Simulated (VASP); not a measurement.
# CaS (Fm-3m) in VASP: notebook

CaS is run at these levels: PBE; tasks: single point.

Program: VASP 6.6.1. These are calculated values, not measurements. Logs are shortened: lines on timing, memory, paths and dates and some standing lists are left out, and cuts for length are marked.

## Step 1: The cell of the first run

It takes space group Fm-3m (No. 225, cubic). Conventional cell: a = 5.686 Å, b = 5.686 Å, c = 5.686 Å, α = 90.00°, β = 90.00°, γ = 90.00°. Within 3.7 Å of Ca (site symmetry m-3m) lie 6 S at 2.84 Å. Within 3.7 Å of S (site symmetry m-3m) lie 6 Ca at 2.84 Å.

## Step 2: Single point, PBE

File INCAR:

```
PREC = Accurate
ENCUT = 500
EDIFF = 1E-6
ISMEAR = 1
SIGMA = 0.05
LREAL = F
LASPH = T
NELM = 120
ALGO = Normal
ISIF = 2
LWAVE = F
LCHARG = F
GGA = PE
NBANDS = 15
GGA_COMPAT = F
```

File KPOINTS:

```
Automatic mesh
0
Gamma
  7 7 7
```

File POSCAR:

```
CaS
1.0
    0.0000000000      2.8430000000      2.8430000000
    2.8430000000      0.0000000000      2.8430000000
    2.8430000000      2.8430000000      0.0000000000
Ca S
1 1
Direct
    0.0000000000      0.0000000000      0.0000000000
    0.5000000000      0.5000000000      0.5000000000
```

Potentials or basis: VASP PAW PBE potentials, release 64 (Ca_sv, S).

Run with:

```bash
$ cat potpaw_PBE.64/Ca_sv/POTCAR potpaw_PBE.64/S/POTCAR > POTCAR
$ mpirun -np 1 vasp_std > vasp.out
```

OUTCAR:

```text
PREC = Accurate
   ENCUT = 500
   EDIFF = 1E-6
   ISMEAR = 1
   LREAL = F
   LASPH = T
   NELM = 120
   ISIF = 2
   GGA = PE

 ion  position               nearest neighbor table
   1  0.000  0.000  0.000-   2 2.84   2 2.84   2 2.84   2 2.84   2 2.84   2 2.84
   2  0.500  0.500  0.500-   1 2.84   1 2.84   1 2.84   1 2.84   1 2.84   1 2.84

  LATTYP: Found a face centered cubic cell.
 ALAT       =     5.6860000000

  Lattice vectors:

 A1 = (   0.0000000000,   2.8430000000,   2.8430000000)
 A2 = (   2.8430000000,   0.0000000000,   2.8430000000)
 A3 = (   2.8430000000,   2.8430000000,   0.0000000000)

Analysis of symmetry for initial positions (statically):
=====================================================================
 Subroutine PRICEL returns:
 Original cell was already a primitive cell.

 Routine SETGRP: Setting up the symmetry group for a
 face centered cubic supercell.

 Subroutine GETGRP returns: Found 48 space group operations
 (whereof 48 operations were pure point group operations)
 out of a pool of 48 trial point group operations.

The static configuration has the point symmetry O_h .

Analysis of symmetry for dynamics (positions and initial velocities):
=====================================================================
 Subroutine PRICEL returns:
 Original cell was already a primitive cell.

 Routine SETGRP: Setting up the symmetry group for a
 face centered cubic supercell.

 Subroutine GETGRP returns: Found 48 space group operations
 (whereof 48 operations were pure point group operations)
 out of a pool of 48 trial point group operations.

The dynamic configuration has the point symmetry O_h .

 Subroutine INISYM returns: Found 48 space group operations
 (whereof 48 operations are pure point group operations),
 and found     1 'primitive' translations

----------------------------------------------------------------------------------------

                                     Primitive cell

  volume of cell :      45.9579

  direct lattice vectors                    reciprocal lattice vectors
     0.000000000  2.843000000  2.843000000    -0.175870559  0.175870559  0.175870559
     2.843000000  0.000000000  2.843000000     0.175870559 -0.175870559  0.175870559
     2.843000000  2.843000000  0.000000000     0.175870559  0.175870559 -0.175870559

  length of vectors
     4.020609158  4.020609158  4.020609158     0.304616744  0.304616744  0.304616744
[... 84 lines left out ...]
   POTIM  = 0.5000    time-step for ionic-motion
   TEBEG  =    0.0;   TEEND  =   0.0 temperature during run
   PSTRESS=    0.0 pullay stress
   NELECT =      16.0000    total number of electrons
   NUPDOWN=      -1.0000    fix difference up-down
   EMIN   =  10.00;   EMAX   =-10.00  energy-range for DOS
   EFERMI =   0.00;   METHOD = LEGACY
   ISMEAR =     1;   SIGMA  =   0.05  broadening in eV -4-tet -1-fermi 0-gaus
   EFERMI_NEDOS =   21; number of points for ismear=-14 and -15
   IALGO  =     38    algorithm
   IMIX   =      4    mixing-type and parameters
     AMIX     =   0.40;   BMIX     =  1.00
     AMIX_MAG =   1.60;   BMIX_MAG =  1.00
  volume/ion in A,a.u.               =      22.98       155.07
  Fermi-wavevector in a.u.,A,eV,Ry     =   1.151670  2.176340 18.045996  1.326343
  Thomas-Fermi vector in A             =   2.288326
   LORBIT       =      0    0 simple, 1 ext, 2 COOP (PROOUT), +10 PAW based schemes
   GGA     = PE    functional components
   LHFCALC =     F    Hartree Fock is set to
   AEXX    =    0.0000 exact exchange contribution
   IVDW    =     0    specifies the selected vdW correction
   LEPSILON=     F    determine dielectric tensor
   LRPA    =     F    only Hartree local field effects (RPA)
 non-spin polarized calculation
 Methfessel and Paxton  Order N= 1 SIGMA  =   0.05
  energy-cutoff  :      500.00
  volume of cell :       45.96
 maximum number of plane-waves:      1211
 NGX is ok and might be reduce to    30
   NGX = 15   NGY = 15   NGZ = 15

 number of electron      16.0000004 magnetization

 Free energy of the ion-electron system (eV)
  ---------------------------------------------------
  ext. energy  EPLUGINS =         0.00000000
  ---------------------------------------------------
  free energy    TOTEN  =       -10.36239270 eV

  energy without entropy =      -10.36241806  energy(sigma->0) =      -10.36240116

 E-fermi :   2.8039     XC(G=0):  -9.3358

 val. band max:        2.7618221278   @ k =   0.0000   0.0000   0.0000
 cond. band min:       5.1746826784   @ k =   0.4286   0.4286   0.0000
 fundamental gap:      2.4128605505
 Fermi energy:         2.8039160800

 k-point     1 :       0.0000    0.0000    0.0000
  band No.  band energies     occupation
      1     -36.4193      2.00000
      2     -17.3999      2.00000
      3     -17.3999      2.00000
      4     -17.3999      2.00000
      5      -8.5797      2.00000
      6       2.7618      2.00000
      7       2.7618      2.00000
      8       2.7618      2.00000
      9       6.9258      0.00000
     10       6.9258      0.00000
     11       6.9258      0.00000
     12       6.9389      0.00000
     13       7.5238      0.00000
     14       7.5238      0.00000
[... 329 lines left out ...]
      2     -17.4933      2.00000
      3     -17.4922      2.00000
      4     -17.4455      2.00000
      5      -7.8283      2.00000
      6       0.7967      2.00000
      7       0.8763      2.00000
      8       1.4696      2.00000
      9       7.1702      0.00000
     10       8.1241      0.00000
     11       8.9640      0.00000
     12       9.3038      0.00000
     13       9.4832      0.00000
     14      11.5284      0.00000
     15      12.7302      0.00000

------------------------ aborting loop because EDIFF is reached ----------------------------------------

  FORCE on cell =-STRESS in cart. coord.  units (eV):
  Direction    XX          YY          ZZ          XY          YZ          ZX
  --------------------------------------------------------------------------------------
  -------------------------------------------------------------------------------------
  Total        0.2725971      0.2725971      0.2725971      0.0000000      0.0000000     -0.0000000
  in kB        9.5032287      9.5032287      9.5032287      0.0000000      0.0000000     -0.0000000
  external PRESSURE =       9.5032287 kB  Pullay stress =       0.0000000 kB

 VOLUME and BASIS-vectors are now :
 -----------------------------------------------------------------------------
  energy-cutoff  :      500.00
  volume of cell :       45.96
      direct lattice vectors                 reciprocal lattice vectors
     0.000000000  2.843000000  2.843000000    -0.175870559  0.175870559  0.175870559
     2.843000000  0.000000000  2.843000000     0.175870559 -0.175870559  0.175870559
     2.843000000  2.843000000  0.000000000     0.175870559  0.175870559 -0.175870559

 POSITION                                       TOTAL-FORCE (eV/Angst)
 -----------------------------------------------------------------------------------
      0.00000      0.00000      0.00000         0.000000      0.000000      0.000000
      2.84300      2.84300      2.84300        -0.000000     -0.000000     -0.000000
 -----------------------------------------------------------------------------------
    total drift:                               -0.000000      0.000000      0.000000

  FREE ENERGIE OF THE ION-ELECTRON SYSTEM (eV)
  ---------------------------------------------------
  free  energy   TOTEN  =       -10.3623927034 eV

  energy  without entropy=      -10.3624180587  energy(sigma->0) =      -10.36240116
```

Run time: 29 s. Hardware: 1 thread of Intel Xeon 8259CL, shared host; peak memory 0.17 GiB.

Results:

* Free energy: -10.3624 eV
* Pressure: 1.0 GPa
* Band gap on the k mesh: 2.41 eV (least direct gap 3.20 eV)

Caveat: an odd mesh through Γ misses points on the zone boundary, where band edges can lie.

## Step 3: Single point, PBE

File INCAR:

```
SYSTEM = CaS
ALGO = Normal
EDIFF = 1E-6
ENCUT = 500
GGA = PE
GGA_COMPAT = .False.
ISIF = 2
ISMEAR = 1
LASPH = .True.
LCHARG = .True.
LELF = .True.
LREAL = .False.
LVHAR = .True.
LWAVE = .False.
NBANDS = 15
NELM = 120
PREC = Accurate
SIGMA = 0.05
```

File KPOINTS:

```
k-points
0
Gamma
  7 7 7
  0 0 0
```

POSCAR is that of step 2.

Potentials or basis: VASP PAW PBE potentials, release 64 (Ca_sv, S).

Run with:

```bash
$ cat potpaw_PBE.64/Ca_sv/POTCAR potpaw_PBE.64/S/POTCAR > POTCAR
$ mpirun -np 1 vasp_std > vasp.out
```

Wall time 32 s (1 thread of Intel Xeon 8259CL, shared host); peak memory 0.17 GiB.

The run converged. Its results:

- Free energy: -10.3624 eV
- Pressure: 1.0 GPa
- Band gap on the k mesh: 2.41 eV (least direct gap 3.20 eV)

Levels at points of the mesh, in eV from the valence-band top:
| k point | band 5 | band 6 | band 7 | band 8 | band 9 | band 10 | band 11 | band 12 |
| --- | --- | --- | --- | --- | --- | --- | --- | --- |
| (0.00, 0.00, 0.00) | -11.34 | 0.00 | 0.00 | 0.00 | 4.16 | 4.16 | 4.16 | 4.18 |

Caveat: an odd mesh through Γ misses points on the zone boundary, where band edges can lie.
